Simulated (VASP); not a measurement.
# Sn2HBr3 (P-3m1) in VASP: single point with PBE

Aim: the single point of Sn2HBr3 with PBE.

All numbers are computed with VASP 6.6.1; they aren't measurements. Logs are shortened: lines on timing, memory, paths and dates and some standing lists are left out, and cuts for length are marked.

## Step 1: The cell of the first run

The structure is trigonal, space group P-3m1 (No. 164). Conventional cell: a = 7.398 Å, b = 7.398 Å, c = 4.349 Å, α = 90.00°, β = 90.00°, γ = 120.00°. Sn (site symmetry 3m) has 6 Br at 3.02 to 3.08 Å within 4.0 Å. H (site symmetry -3m) has 6 Sn at 4.27 Å and 12 Br at 4.29 Å and 2 H at 4.35 Å within 5.6 Å. Within 4.0 Å of Br (site symmetry 2/m) lie 4 Sn at 3.02 to 3.08 Å and 4 Br at 3.70 Å.

The cell was generated, and may not be a known phase.

## Step 2: Single point, PBE

The input, INCAR:

```
SYSTEM = Sn2HBr3
  ALGO = Normal
  EDIFF = 1E-6
  ENCUT = 500
  GGA = PE
  GGA_COMPAT = .FALSE.
  ISIF = 2
  ISMEAR = 0
  LASPH = .TRUE.
  LCHARG = .FALSE.
  LREAL = .FALSE.
  LWAVE = .FALSE.
  NBANDS = 34
  NELM = 120
  PREC = Accurate
  SIGMA = 0.15
```

The input, KPOINTS:

```
k-points
0
G
  2 2 3
  0 0 0
```

The input, POSCAR:

```
Sn2HBr3
1.0
    7.3975933629      0.0000000034      0.0000000000
   -3.6987966844      6.4065037775      0.0000000000
    0.0000000000      0.0000000000      4.3486224492
Sn H Br
2 1 3
Direct
    0.6666666667      0.3333333333      0.4909843991
    0.3333333333      0.6666666667      0.5090156009
    0.0000000000      0.0000000000      0.5000000000
    0.5000000000      0.0000000000      0.0000000000
    0.0000000000      0.5000000000      0.0000000000
    0.5000000000      0.5000000000      0.0000000000
```

Potentials or basis: VASP PAW PBE potentials, release 64 (Sn_d, H, Br).

Launch:

```sh
$ cat potpaw_PBE.64/Sn_d/POTCAR potpaw_PBE.64/H/POTCAR potpaw_PBE.64/Br/POTCAR > POTCAR
$ mpirun -np 1 vasp_std > vasp.out
```

OUTCAR:

```text
SYSTEM = Sn2HBr3
   EDIFF = 1E-6
   ENCUT = 500
   GGA = PE
   ISIF = 2
   ISMEAR = 0
   LASPH = .TRUE.
   LREAL = .FALSE.
   NELM = 120
   PREC = Accurate

 ion  position               nearest neighbor table
   1  0.667  0.333  0.491-   5 3.02   4 3.02   6 3.02   5 3.08   4 3.08   6 3.08
   2  0.333  0.667  0.509-   5 3.02   4 3.02   6 3.02   5 3.08   4 3.08   6 3.08
   3  0.000  0.000  0.500-
   4  0.500  0.000  0.000-   1 3.02   2 3.02   2 3.08   1 3.08
   5  0.000  0.500  0.000-   1 3.02   2 3.02   2 3.08   1 3.08
   6  0.500  0.500  0.000-   1 3.02   2 3.02   2 3.08   1 3.08

  LATTYP: Found a hexagonal cell.
 ALAT       =     7.3975933629
 C/A-ratio  =     0.5878428613

  Lattice vectors:

 A1 = (   7.3975933629,   0.0000000034,   0.0000000000)
 A2 = (  -3.6987966844,   6.4065037775,   0.0000000000)
 A3 = (   0.0000000000,   0.0000000000,   4.3486224492)

Analysis of symmetry for initial positions (statically):
=====================================================================
 Subroutine PRICEL returns:
 Original cell was already a primitive cell.

 Routine SETGRP: Setting up the symmetry group for a
 hexagonal supercell.

 Subroutine GETGRP returns: Found 12 space group operations
 (whereof 12 operations were pure point group operations)
 out of a pool of 24 trial point group operations.

The static configuration has the point symmetry D_3d.

Analysis of symmetry for dynamics (positions and initial velocities):
=====================================================================
 Subroutine PRICEL returns:
 Original cell was already a primitive cell.

 Routine SETGRP: Setting up the symmetry group for a
 hexagonal supercell.

 Subroutine GETGRP returns: Found 12 space group operations
 (whereof 12 operations were pure point group operations)
 out of a pool of 24 trial point group operations.

The dynamic configuration has the point symmetry D_3d.

 Subroutine INISYM returns: Found 12 space group operations
 (whereof 12 operations are pure point group operations),
 and found     1 'primitive' translations

----------------------------------------------------------------------------------------

                                     Primitive cell

  volume of cell :     206.0930

  direct lattice vectors                    reciprocal lattice vectors
     7.397593363  0.000000003  0.000000000     0.135179098  0.078045689  0.000000000
    -3.698796684  6.406503778  0.000000000    -0.000000000  0.156091378  0.000000000
     0.000000000  0.000000000  4.348622449     0.000000000  0.000000000  0.229957880

  length of vectors
     7.397593363  7.397593363  4.348622449     0.156091378  0.156091378  0.229957880

  position of ions in fractional coordinates (direct lattice)
     0.666666667  0.333333333  0.490984399
     0.333333333  0.666666667  0.509015601
     0.000000000  0.000000000  0.500000000
     0.500000000  0.000000000  0.000000000
     0.000000000  0.500000000  0.000000000
     0.500000000  0.500000000  0.000000000

  ion indices of the primitive-cell ions
   primitive index   ion index
                 1           1
                 2           2
                 3           3
                 4           4
                 5           5
                 6           6

----------------------------------------------------------------------------------------

 KPOINTS: k-points

Automatic generation of k-mesh.
 Grid dimensions read from file:
 generate k-points for:    2    2    3

 Generating k-lattice:

  Cartesian coordinates                     Fractional coordinates (reciprocal lattice)
     0.067589549  0.039022844  0.000000000     0.500000000  0.000000000  0.000000000
    -0.000000000  0.078045689  0.000000000     0.000000000  0.500000000  0.000000000
     0.000000000  0.000000000  0.076652627     0.000000000  0.000000000  0.333333333

  Length of vectors
     0.078045689  0.078045689  0.076652627

  Shift w.r.t. Gamma in fractional coordinates (k-lattice)
     0.000000000  0.000000000  0.000000000

 Subroutine IBZKPT returns following result:
 ===========================================

 Found      4 irreducible k-points:

 Following reciprocal coordinates:
            Coordinates               Weight
  0.000000  0.000000  0.000000      1.000000
  0.500000 -0.000000  0.000000      3.000000
  0.000000  0.000000  0.333333      2.000000
  0.500000 -0.000000  0.333333      6.000000
   k-points           NKPTS =      4   k-points in BZ     NKDIM =      4   number of bands    NBANDS=     34
   number of dos      NEDOS =    301   number of ions     NIONS =      6
   total plane-waves  NPLWV =  93312
   dimension x,y,z NGX =    54 NGY =   54 NGZ =   32
   dimension x,y,z NGXF=   108 NGYF=  108 NGZF=   64
   ions per type =               2   1   3
   NGX,Y,Z   is equivalent  to a cutoff of  12.14, 12.14, 12.23 a.u.
   NGXF,Y,Z  is equivalent  to a cutoff of  24.27, 24.27, 24.47 a.u.
 SYSTEM =  Sn2HBr3
   PREC   = accura    normal or accurate (medium, high low for compatibility)
   ISTART =      0    job   : 0-new  1-cont  2-samecut
   ICHARG =      2    charge: 1-file 2-atom 10-const
   ISPIN  =      1    spin polarized calculation?
   LNONCOLLINEAR =      F non collinear calculations
   LSORBIT =      F    spin-orbit coupling
   LASPH  =      T    aspherical Exc in radial PAW
   ENCUT  =  500.0 eV  36.75 Ry    6.06 a.u.  13.49 13.49  7.93*2*pi/ulx,y,z
   NELM   =    120;   NELMIN=  2; NELMDL= -5     # of ELM steps
   EDIFF  = 0.1E-05   stopping-criterion for ELM
   LREAL  =      F    real-space projection
   EDIFFG = 0.1E-04   stopping-criterion for IOM
   NSW    =      0    number of steps for IOM
   IBRION =     -1    ionic relax: 0-MD 1-quasi-New 2-CG
   NFREE  =      0    steps in history (QN), initial steepest desc. (CG)
   ISIF   =      2    stress and relaxation
   ISYM   =      2    0-nonsym 1-usesym 2-fastsym
   POTIM  = 0.5000    time-step for ionic-motion
   TEBEG  =    0.0;   TEEND  =   0.0 temperature during run
   PSTRESS=    0.0 pullay stress
   NELECT =      50.0000    total number of electrons
   NUPDOWN=      -1.0000    fix difference up-down
   EMIN   =  10.00;   EMAX   =-10.00  energy-range for DOS
   EFERMI =   0.00;   METHOD = LEGACY
   ISMEAR =     0;   SIGMA  =   0.15  broadening in eV -4-tet -1-fermi 0-gaus
   EFERMI_NEDOS =   21; number of points for ismear=-14 and -15
   IALGO  =     38    algorithm
   IMIX   =      4    mixing-type and parameters
     AMIX     =   0.40;   BMIX     =  1.00
     AMIX_MAG =   1.60;   BMIX_MAG =  1.00
  volume/ion in A,a.u.               =      34.35       231.80
  Fermi-wavevector in a.u.,A,eV,Ry     =   1.021042  1.929490 14.184447  1.042527
  Thomas-Fermi vector in A             =   2.154645
   LORBIT       =      0    0 simple, 1 ext, 2 COOP (PROOUT), +10 PAW based schemes
   GGA     = PE    functional components
   LHFCALC =     F    Hartree Fock is set to
   AEXX    =    0.0000 exact exchange contribution
   IVDW    =     0    specifies the selected vdW correction
   LEPSILON=     F    determine dielectric tensor
   LRPA    =     F    only Hartree local field effects (RPA)
 non-spin polarized calculation
 Gauss-broadening in eV      SIGMA  =   0.15
  energy-cutoff  :      500.00
  volume of cell :      206.09
 maximum number of plane-waves:      5248
 NGX is ok and might be reduce to    54
   NGX = 27   NGY = 27   NGZ = 15

 number of electron      50.0000001 magnetization

 Free energy of the ion-electron system (eV)
  ---------------------------------------------------
  ext. energy  EPLUGINS =         0.00000000
  ---------------------------------------------------
  free energy    TOTEN  =       -15.70242921 eV

  energy without entropy =      -15.62546780  energy(sigma->0) =      -15.66394851

 E-fermi :   1.9343     XC(G=0):  -7.5622

 val. band max:        1.8532362935   @ k =   0.5000  -0.0000   0.3333
 cond. band min:       1.9510225194   @ k =   0.0000   0.0000   0.3333
 fundamental gap:      0.0977862259
 Fermi energy:         1.9342859359

 k-point     1 :       0.0000    0.0000    0.0000
  band No.  band energies     occupation
      1     -20.6681      2.00000
      2     -20.6628      2.00000
      3     -20.6582      2.00000
      4     -20.6582      2.00000
      5     -20.6541      2.00000
      6     -20.6541      2.00000
      7     -20.6524      2.00000
      8     -20.6524      2.00000
      9     -20.6456      2.00000
     10     -20.6456      2.00000
     11     -14.2218      2.00000
     12     -13.6636      2.00000
     13     -13.6636      2.00000
     14      -6.7328      2.00000
     15      -4.7314      2.00000
     16      -2.8643      2.00000
     17      -2.6804      2.00000
     18      -2.6804      2.00000
     19      -1.6624      2.00000
     20      -1.6624      2.00000
     21      -0.9158      2.00000
     22      -0.9158      2.00000
     23      -0.5517      2.00000
     24      -0.1019      2.00000
     25       1.6746      1.98565
     26       1.7571      1.90516
     27       1.7571      1.90516
     28       2.3805      0.00003
     29       4.6276      0.00000
     30       4.6276      0.00000
     31       5.8446      0.00000
     32       6.1687      0.00000
     33       7.8632      0.00000
     34       7.9040      0.00000

 k-point     2 :       0.5000   -0.0000    0.0000
  band No.  band energies     occupation
      1     -20.6665      2.00000
      2     -20.6648      2.00000
      3     -20.6583      2.00000
      4     -20.6568      2.00000
      5     -20.6551      2.00000
      6     -20.6550      2.00000
      7     -20.6528      2.00000
      8     -20.6517      2.00000
      9     -20.6464      2.00000
     10     -20.6441      2.00000
     11     -14.0520      2.00000
     12     -13.8686      2.00000
     13     -13.6649      2.00000
     14      -6.1320      2.00000
     15      -5.4747      2.00000
     16      -2.5507      2.00000
     17      -2.1815      2.00000
     18      -2.1727      2.00000
     19      -2.1369      2.00000
     20      -1.6585      2.00000
     21      -1.5724      2.00000
     22      -1.4758      2.00000
     23      -0.7256      2.00000
     24      -0.6554      2.00000
     25       1.7996      1.79581
     26       1.9932      0.57867
     27       3.2301      0.00000
     28       3.4833      0.00000
     29       3.8048      0.00000
     30       4.6621      0.00000
     31       4.7329      0.00000
     32       6.5212      0.00000
     33       7.7601      0.00000
     34       8.1543      0.00000

 k-point     3 :       0.0000    0.0000    0.3333
  band No.  band energies     occupation
      1     -20.6671      2.00000
      2     -20.6671      2.00000
      3     -20.6582      2.00000
      4     -20.6573      2.00000
      5     -20.6573      2.00000
      6     -20.6535      2.00000
      7     -20.6513      2.00000
      8     -20.6513      2.00000
      9     -20.6452      2.00000
     10     -20.6452      2.00000
     11     -14.0747      2.00000
     12     -13.5690      2.00000
     13     -13.5690      2.00000
     14      -6.4527      2.00000
     15      -5.8590      2.00000
     16      -3.2519      2.00000
     17      -3.0253      2.00000
     18      -3.0253      2.00000
     19      -2.2538      2.00000
     20      -2.2538      2.00000
     21      -0.7839      2.00000
     22      -0.7839      2.00000
     23      -0.4754      2.00000
     24      -0.3124      2.00000
     25       1.9510      0.87462
     26       2.7611      0.00000
     27       2.7611      0.00000
     28       3.2856      0.00000
     29       4.1454      0.00000
     30       4.1454      0.00000
     31       6.0350      0.00000
     32       7.1355      0.00000
     33       8.2351      0.00000
     34       8.2351      0.00000

 k-point     4 :       0.5000   -0.0000    0.3333
  band No.  band energies     occupation
      1     -20.6673      2.00000
      2     -20.6641      2.00000
      3     -20.6605      2.00000
      4     -20.6571      2.00000
      5     -20.6570      2.00000
      6     -20.6561      2.00000
      7     -20.6527      2.00000
      8     -20.6497      2.00000
      9     -20.6453      2.00000
     10     -20.6437      2.00000
     11     -13.9185      2.00000
     12     -13.7517      2.00000
     13     -13.5700      2.00000
     14      -6.1741      2.00000
     15      -5.9232      2.00000
     16      -3.6994      2.00000
     17      -3.0503      2.00000
     18      -2.9874      2.00000
     19      -1.7413      2.00000
     20      -1.6564      2.00000
     21      -1.3683      2.00000
     22      -1.3228      2.00000
     23      -0.6326      2.00000
     24      -0.3656      2.00000
     25       1.8532      1.55522
     26       2.7474      0.00000
     27       3.1706      0.00000
     28       3.4083      0.00000
     29       3.8446      0.00000
     30       5.0944      0.00000
     31       5.5238      0.00000
     32       7.9190      0.00000
     33       8.1433      0.00000
     34       8.1440      0.00000

------------------------ aborting loop because EDIFF is reached ----------------------------------------

  FORCE on cell =-STRESS in cart. coord.  units (eV):
  Direction    XX          YY          ZZ          XY          YZ          ZX
  --------------------------------------------------------------------------------------
  -------------------------------------------------------------------------------------
  Total        0.6359388      0.6359388     -0.2058041     -0.0000000     -0.0000000     -0.0000000
  in kB        4.9438204      4.9438204     -1.5999316     -0.0000000     -0.0000000     -0.0000000
  external PRESSURE =       2.7625697 kB  Pullay stress =       0.0000000 kB

 VOLUME and BASIS-vectors are now :
 -----------------------------------------------------------------------------
  energy-cutoff  :      500.00
  volume of cell :      206.09
      direct lattice vectors                 reciprocal lattice vectors
     7.397593363  0.000000003  0.000000000     0.135179098  0.078045689  0.000000000
    -3.698796684  6.406503778  0.000000000    -0.000000000  0.156091378  0.000000000
     0.000000000  0.000000000  4.348622449     0.000000000  0.000000000  0.229957880

 POSITION                                       TOTAL-FORCE (eV/Angst)
 -----------------------------------------------------------------------------------
      3.69880      2.13550      2.13511        -0.000000     -0.000000      0.038607
     -0.00000      4.27100      2.21352         0.000000     -0.000000     -0.038607
      0.00000      0.00000      2.17431        -0.000000      0.000000      0.000000
      3.69880      0.00000      0.00000        -0.000000      0.000000      0.000000
     -1.84940      3.20325      0.00000        -0.000000      0.000000      0.000000
      1.84940      3.20325      0.00000        -0.000000      0.000000      0.000000
 -----------------------------------------------------------------------------------
    total drift:                                0.000000      0.000000      0.000000

  FREE ENERGIE OF THE ION-ELECTRON SYSTEM (eV)
  ---------------------------------------------------
  free  energy   TOTEN  =       -15.7024292106 eV

  energy  without entropy=      -15.6254678038  energy(sigma->0) =      -15.66394851
```

It took 49 s on 1 thread of Intel Xeon 8481C, shared host; peak memory 0.29 GiB.

Results:

```
Free energy            : -15.7024 eV
Pressure               : 0.3 GPa
Largest force          : 0.039 eV/Å
Band gap on the k mesh : zero (bands 25 and 26 overlap by 0.19 eV)
```

Forces in eV/Å, atoms in the order of the input:
```
Sn   0.000  0.000  0.039
Sn   0.000  0.000 -0.039
H    0.000  0.000  0.000
Br   0.000  0.000  0.000
Br   0.000  0.000  0.000
Br   0.000  0.000  0.000
```

Stress tensor (GPa, compression positive):
```
 0.49  0.00  0.00
 0.00  0.49  0.00
 0.00  0.00 -0.16
```

Caveat: the k points lie up to 0.49 Å⁻¹ apart; semilocal functionals underestimate gaps, and a narrow one can read as zero; spin-orbit coupling is left out, which moves the levels of the heavy elements.

The gap in the log of VASP goes by the Fermi energy; the results here count the filled bands.